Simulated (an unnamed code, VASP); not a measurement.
## BaZnSbF in VASP and in the unnamed code

```
Ba F Zn Sb
1.0
     4.42185    0.00000    0.00000
     0.00000    4.42185    0.00000
     0.00000    0.00000    9.74257
Ba F Zn Sb
2 2 2 2
Direct
  0.75000 0.75000 0.35079
  0.25000 0.25000 0.64921
  0.25000 0.75000 0.50000
  0.75000 0.25000 0.50000
  0.25000 0.75000 0.00000
  0.75000 0.25000 0.00000
  0.25000 0.25000 0.16604
  0.75000 0.75000 0.83396
```

Alike in both runs: task single point; functional PBE; k mesh 6 × 6 × 3; occupations methfessel-paxton of order 1, width 0.0849 eV; no spin polarisation.

|  | VASP | unnamed code |
| --- | --- | --- |
| version | VASP 6.6.1 | unnamed code |
| potentials or method | VASP PAW PBE potentials, release 64 (Ba_sv, F, Zn, Sb_d_GW) | PAW plane waves |
| plane-wave cutoff (eV) | 700 | 420 |
| valence electrons in the cell | 88 | 88 |

The unnamed code gave:

```
pressure (GPa)                                                : 2.0
traceless stress, the component that is largest in VASP (GPa) : -0.21
rms of the force components (eV/Å)                            : 0.076
```

**Question.** What did VASP give for the same quantities?

**Answer.** Pressure (GPa): 2.6; traceless stress, the component that is largest in VASP (GPa): -0.26; rms of the force components (eV/Å): 0.099.

Atom by atom the forces differ by 0.036 eV/Å (rms over components). The functional is the same, so the differences come from potentials, cutoffs and numerics.

Neither program's run includes spin-orbit coupling.
